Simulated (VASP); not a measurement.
# HF in VASP: further runs

The runs below take HF through single point, with PBE+D3(BJ).

Program: VASP 6.6.1. These are calculated values, not measurements. Logs are shortened: lines on timing, memory, paths and dates and some standing lists are left out, and cuts for length are marked.

## 1. The cell of the first run

The cell holds a disordered packing, 16 atoms: a = 6.479 Å, b = 6.479 Å, c = 6.479 Å, α = 90.00°, β = 90.00°, γ = 90.00°.

## 2. Single point, PBE+D3(BJ)

File INCAR:

```
SYSTEM = HF
  PREC = Accurate
  ENCUT = 520
  EDIFF = 1E-6
  ISMEAR = -1
  SIGMA = 0.05
  LREAL = .FALSE.
  LASPH = .TRUE.
  NELM = 120
  ALGO = Normal
  ISIF = 2
  LWAVE = .FALSE.
  LCHARG = .FALSE.
  GGA = PE
  IVDW = 12
  NBANDS = 46
  GGA_COMPAT = .FALSE.
```

File KPOINTS:

```
regular mesh
0
G
  1 1 1
  0 0 0
```

File POSCAR:

```
HF
1.0
    6.4792240000      0.0000000000      0.0000000000
    0.0000000000      6.4792240000      0.0000000000
    0.0000000000      0.0000000000      6.4792240000
F H
8 8
Direct
    1.0688625675     -0.0535557962      0.3624971139
    0.7524975213      0.1261416491      1.1314626566
   -0.0130108173      0.5196609964      0.6389962749
    0.8479256158      0.4723096470      0.2519900531
    0.5920770759     -0.1428566137      0.7591186846
    0.3931643666      0.5569648464      0.8995213007
   -0.0214994882      0.6963488220      1.0077132694
    0.5105704016      0.6855759270      0.3538232356
    0.9946407162      0.0150789662      0.2625160050
    0.8568001353      0.1633837632      1.0497244732
    0.0146313818      0.4833912209      0.4934232865
    0.8793336980      0.5635242739      0.1319293792
    0.6130209420     -0.2510485824      0.6476392852
    0.4421671484      0.6723953362      0.8436195446
    0.1074974411      0.6358940515      0.9798704289
    0.5978185042      0.5686020425      0.3461062621
```

Potentials or basis: VASP PAW PBE potentials, release 64 (F, H).

Run with:

```sh
$ cat potpaw_PBE.64/F/POTCAR potpaw_PBE.64/H/POTCAR > POTCAR
$ mpirun -np 1 vasp_gam > vasp.out
```

OUTCAR:

```text
SYSTEM = HF
   PREC = Accurate
   ENCUT = 520
   EDIFF = 1E-6
   ISMEAR = -1
   LREAL = .FALSE.
   LASPH = .TRUE.
   NELM = 120
   ISIF = 2
   GGA = PE
   IVDW = 12
 IVDW          = 12

 ion  position               nearest neighbor table
   1  0.069  0.946  0.362-   9 0.92
   2  0.752  0.126  0.131-  10 0.89
   3  0.987  0.520  0.639-  11 0.99
   4  0.848  0.472  0.252-  12 1.00
   5  0.592  0.857  0.759-  13 1.02
   6  0.393  0.557  0.900-  14 0.89
   7  0.979  0.696  0.008-  15 0.94  12 1.34
   8  0.511  0.686  0.354-  16 0.95
   9  0.995  0.015  0.263-   1 0.92
  10  0.857  0.163  0.050-   2 0.89
  11  0.015  0.483  0.493-   3 0.99
  12  0.879  0.564  0.132-   4 1.00   7 1.34
  13  0.613  0.749  0.648-   5 1.02
  14  0.442  0.672  0.844-   6 0.89
  15  0.107  0.636  0.980-   7 0.94
  16  0.598  0.569  0.346-   8 0.95

  LATTYP: Found a simple cubic cell.
 ALAT       =     6.4792240000

  Lattice vectors:

 A1 = (   6.4792240000,   0.0000000000,   0.0000000000)
 A2 = (   0.0000000000,   6.4792240000,   0.0000000000)
 A3 = (   0.0000000000,   0.0000000000,   6.4792240000)

Analysis of symmetry for initial positions (statically):
=====================================================================
 Subroutine PRICEL returns:
 Original cell was already a primitive cell.

 Routine SETGRP: Setting up the symmetry group for a
 simple cubic supercell.

 Subroutine GETGRP returns: Found  1 space group operations
 (whereof  1 operations were pure point group operations)
 out of a pool of 48 trial point group operations.

The static configuration has the point symmetry C_1 .

Analysis of symmetry for dynamics (positions and initial velocities):
=====================================================================
 Subroutine PRICEL returns:
 Original cell was already a primitive cell.

 Routine SETGRP: Setting up the symmetry group for a
 simple cubic supercell.

 Subroutine GETGRP returns: Found  1 space group operations
 (whereof  1 operations were pure point group operations)
 out of a pool of 48 trial point group operations.

The dynamic configuration has the point symmetry C_1 .

 Subroutine INISYM returns: Found  1 space group operations
 (whereof  1 operations are pure point group operations),
 and found     1 'primitive' translations

----------------------------------------------------------------------------------------

                                     Primitive cell

  volume of cell :     272.0001

  direct lattice vectors                    reciprocal lattice vectors
     6.479224000  0.000000000  0.000000000     0.154339470  0.000000000  0.000000000
     0.000000000  6.479224000  0.000000000     0.000000000  0.154339470  0.000000000
     0.000000000  0.000000000  6.479224000     0.000000000  0.000000000  0.154339470

  length of vectors
     6.479224000  6.479224000  6.479224000     0.154339470  0.154339470  0.154339470

  position of ions in fractional coordinates (direct lattice)
     0.068862567  0.946444204  0.362497114
     0.752497521  0.126141649  0.131462657
     0.986989183  0.519660996  0.638996275
     0.847925616  0.472309647  0.251990053
     0.592077076  0.857143386  0.759118685
     0.393164367  0.556964846  0.899521301
     0.978500512  0.696348822  0.007713269
     0.510570402  0.685575927  0.353823236
     0.994640716  0.015078966  0.262516005
     0.856800135  0.163383763  0.049724473
     0.014631382  0.483391221  0.493423286
     0.879333698  0.563524274  0.131929379
     0.613020942  0.748951418  0.647639285
     0.442167148  0.672395336  0.843619545
     0.107497441  0.635894052  0.979870429
     0.597818504  0.568602042  0.346106262

  ion indices of the primitive-cell ions
   primitive index   ion index
                 1           1
                 2           2
                 3           3
                 4           4
                 5           5
                 6           6
                 7           7
                 8           8
                 9           9
                10          10
                11          11
                12          12
                13          13
                14          14
                15          15
                16          16

----------------------------------------------------------------------------------------

 KPOINTS: regular mesh

Automatic generation of k-mesh.
 Grid dimensions read from file:
 generate k-points for:    1    1    1

 Generating k-lattice:

  Cartesian coordinates                     Fractional coordinates (reciprocal lattice)
     0.154339470  0.000000000  0.000000000     1.000000000  0.000000000  0.000000000
     0.000000000  0.154339470  0.000000000     0.000000000  1.000000000  0.000000000
     0.000000000  0.000000000  0.154339470     0.000000000  0.000000000  1.000000000

  Length of vectors
     0.154339470  0.154339470  0.154339470

  Shift w.r.t. Gamma in fractional coordinates (k-lattice)
     0.000000000  0.000000000  0.000000000

 Subroutine IBZKPT returns following result:
 ===========================================

 Found      1 irreducible k-points:

 Following reciprocal coordinates:
            Coordinates               Weight
  0.000000  0.000000  0.000000      1.000000
   k-points           NKPTS =      1   k-points in BZ     NKDIM =      1   number of bands    NBANDS=     46
   number of dos      NEDOS =    301   number of ions     NIONS =     16
   total plane-waves  NPLWV = 110592
   dimension x,y,z NGX =    48 NGY =   48 NGZ =   48
   dimension x,y,z NGXF=    96 NGYF=   96 NGZF=   96
   ions per type =               8   8
   NGX,Y,Z   is equivalent  to a cutoff of  12.32, 12.32, 12.32 a.u.
   NGXF,Y,Z  is equivalent  to a cutoff of  24.63, 24.63, 24.63 a.u.
 SYSTEM =  HF
   PREC   = accura    normal or accurate (medium, high low for compatibility)
   ISTART =      0    job   : 0-new  1-cont  2-samecut
   ICHARG =      2    charge: 1-file 2-atom 10-const
   ISPIN  =      1    spin polarized calculation?
   LNONCOLLINEAR =      F non collinear calculations
   LSORBIT =      F    spin-orbit coupling
   LASPH  =      T    aspherical Exc in radial PAW
   ENCUT  =  520.0 eV  38.22 Ry    6.18 a.u.  12.05 12.05 12.05*2*pi/ulx,y,z
   NELM   =    120;   NELMIN=  2; NELMDL= -5     # of ELM steps
   EDIFF  = 0.1E-05   stopping-criterion for ELM
   LREAL  =      F    real-space projection
   EDIFFG = 0.1E-04   stopping-criterion for IOM
   NSW    =      0    number of steps for IOM
   IBRION =     -1    ionic relax: 0-MD 1-quasi-New 2-CG
   NFREE  =      0    steps in history (QN), initial steepest desc. (CG)
   ISIF   =      2    stress and relaxation
   ISYM   =      2    0-nonsym 1-usesym 2-fastsym
   POTIM  = 0.5000    time-step for ionic-motion
   TEBEG  =    0.0;   TEEND  =   0.0 temperature during run
   PSTRESS=    0.0 pullay stress
   NELECT =      64.0000    total number of electrons
   NUPDOWN=      -1.0000    fix difference up-down
   EMIN   =  10.00;   EMAX   =-10.00  energy-range for DOS
   EFERMI =   0.00;   METHOD = LEGACY
   ISMEAR =    -1;   SIGMA  =   0.05  broadening in eV -4-tet -1-fermi 0-gaus
   EFERMI_NEDOS =   21; number of points for ismear=-14 and -15
   IALGO  =     38    algorithm
   IMIX   =      4    mixing-type and parameters
     AMIX     =   0.40;   BMIX     =  1.00
     AMIX_MAG =   1.60;   BMIX_MAG =  1.00
  volume/ion in A,a.u.               =      17.00       114.72
  Fermi-wavevector in a.u.,A,eV,Ry     =   1.010676  1.909900 13.897880  1.021465
  Thomas-Fermi vector in A             =   2.143679
   LORBIT       =      0    0 simple, 1 ext, 2 COOP (PROOUT), +10 PAW based schemes
   GGA     = PE    functional components
   LHFCALC =     F    Hartree Fock is set to
   AEXX    =    0.0000 exact exchange contribution
   IVDW    =    12    specifies the selected vdW correction
   LEPSILON=     F    determine dielectric tensor
   LRPA    =     F    only Hartree local field effects (RPA)
 non-spin polarized calculation
  energy-cutoff  :      520.00
  volume of cell :      272.00
 maximum number of plane-waves:      3625
   NGX = 25   NGY = 25   NGZ = 25

 number of electron      63.9999987 magnetization

 Free energy of the ion-electron system (eV)
  ---------------------------------------------------
  ext. energy  EPLUGINS =         0.00000000
  ---------------------------------------------------
  free energy    TOTEN  =       -64.06019282 eV

  energy without entropy =      -64.06019282  energy(sigma->0) =      -64.06019282

 E-fermi :  -5.6221     XC(G=0):  -5.5522

 val. band max:       -6.9176898699   @ k =   0.0000   0.0000   0.0000
 cond. band min:      -0.3524014606   @ k =   0.0000   0.0000   0.0000
 fundamental gap:      6.5652884093
 Fermi energy:        -5.6220694217

 k-point     1 :       0.0000    0.0000    0.0000
  band No.  band energies     occupation
      1     -29.7464      2.00000
      2     -28.7145      2.00000
      3     -28.5805      2.00000
      4     -27.9431      2.00000
      5     -27.7753      2.00000
      6     -27.6461      2.00000
      7     -27.4893      2.00000
      8     -27.1761      2.00000
      9     -13.3243      2.00000
     10     -11.9032      2.00000
     11     -11.7674      2.00000
     12     -11.6956      2.00000
     13     -11.2768      2.00000
     14     -11.1344      2.00000
     15     -10.8694      2.00000
     16     -10.7844      2.00000
     17      -9.0757      2.00000
     18      -8.7247      2.00000
     19      -8.4106      2.00000
     20      -8.1399      2.00000
     21      -8.0496      2.00000
     22      -7.9721      2.00000
     23      -7.9219      2.00000
     24      -7.8943      2.00000
     25      -7.5944      2.00000
     26      -7.4772      2.00000
     27      -7.3722      2.00000
     28      -7.2549      2.00000
     29      -7.1151      2.00000
     30      -6.9919      2.00000
     31      -6.9576      2.00000
     32      -6.9177      2.00000
     33      -0.3524      0.00000
     34       1.9776      0.00000
     35       2.8819      0.00000
     36       3.2556      0.00000
     37       3.8484      0.00000
     38       4.0098      0.00000
     39       4.2608      0.00000
     40       4.7312      0.00000
     41       5.5596      0.00000
     42       5.8101      0.00000
     43       6.1683      0.00000
     44       6.4827      0.00000
 [bands above 44 left out]

------------------------ aborting loop because EDIFF is reached ----------------------------------------

 Edisp (eV)   -0.30708

 E8    (eV) :    -0.0619

  FORCE on cell =-STRESS in cart. coord.  units (eV):
  Direction    XX          YY          ZZ          XY          YZ          ZX
  --------------------------------------------------------------------------------------
  -------------------------------------------------------------------------------------
  Total       1.79393     3.68092     0.61568     2.76067    -4.31962    -1.89170
  in kB      10.56687    21.68196     3.62656    16.26132   -25.44410   -11.14280
  external pressure =       11.96 kB  Pullay stress =        0.00 kB

 VOLUME and BASIS-vectors are now :
 -----------------------------------------------------------------------------
  energy-cutoff  :      520.00
  volume of cell :      272.00
      direct lattice vectors                 reciprocal lattice vectors
     6.479224000  0.000000000  0.000000000     0.154339470  0.000000000  0.000000000
     0.000000000  6.479224000  0.000000000     0.000000000  0.154339470  0.000000000
     0.000000000  0.000000000  6.479224000     0.000000000  0.000000000  0.154339470

 POSITION                                       TOTAL-FORCE (eV/Angst)
 -----------------------------------------------------------------------------------
      0.44618      6.13222      2.34870         0.889845     -0.585310      0.947591
      4.87560      0.81730      0.85178        -2.227640     -1.505015      1.839510
      6.39492      3.36700      4.14020         0.399139     -0.550318     -1.692006
      5.49390      3.06020      1.63270        -0.179435     -0.004673      0.258603
      3.83620      5.55362      4.91850         0.270373     -2.016165     -1.841465
      2.54740      3.60870      5.82820        -2.176739     -3.758636      1.904254
      6.33992      4.51180      0.04998        -0.367193      0.763900     -0.392470
      3.30810      4.44200      2.29250        -0.100959      0.045464      0.591170
      6.44450      0.09770      1.70090        -1.018258      0.469319     -0.612891
      5.55140      1.05860      0.32218         2.120479      1.117349     -2.276589
      0.09480      3.13200      3.19700        -0.608311      0.550709      1.674385
      5.69740      3.65120      0.85480         0.024499     -0.092127      0.700757
      3.97190      4.85262      4.19620        -0.109082      2.209159      1.178572
      2.86490      4.35660      5.46600         1.601732      3.794564     -1.368860
      0.69650      4.12010      6.34880         1.108923     -0.266328     -0.490442
      3.87340      3.68410      2.24250         0.372627     -0.171893     -0.420118
 -----------------------------------------------------------------------------------
    total drift:                               -0.000697     -0.000835     -0.002002

  FREE ENERGIE OF THE ION-ELECTRON SYSTEM (eV)
  ---------------------------------------------------
  free  energy   TOTEN  =       -64.3672730224 eV

  energy  without entropy=      -64.3672730224  energy(sigma->0) =      -64.36727302
```

It took 23 s on 1 thread of Intel Xeon (Emerald Rapids), shared host; peak memory 0.3 GiB.

What came out:

- Free energy: -64.3673 eV
- Pressure: 1.2 GPa
- Largest force: 4.743 eV/Å
- Dispersion energy per atom: -0.019 eV

Forces on the atoms (eV/Å):
```
F    0.890 -0.585  0.948
F   -2.228 -1.505  1.840
F    0.399 -0.550 -1.692
F   -0.179 -0.005  0.259
F    0.270 -2.016 -1.841
F   -2.177 -3.759  1.904
F   -0.367  0.764 -0.392
F   -0.101  0.045  0.591
H   -1.018  0.469 -0.613
H    2.120  1.117 -2.277
H   -0.608  0.551  1.674
H    0.024 -0.092  0.701
H   -0.109  2.209  1.179
H    1.602  3.795 -1.369
H    1.109 -0.266 -0.490
H    0.373 -0.172 -0.420
```

Caveat: the k points lie up to 0.97 Å⁻¹ apart, too coarse for converged energies, forces and pressures; the atoms stand as in a frame of molecular dynamics.

(Part 1 of 2 ends here.)
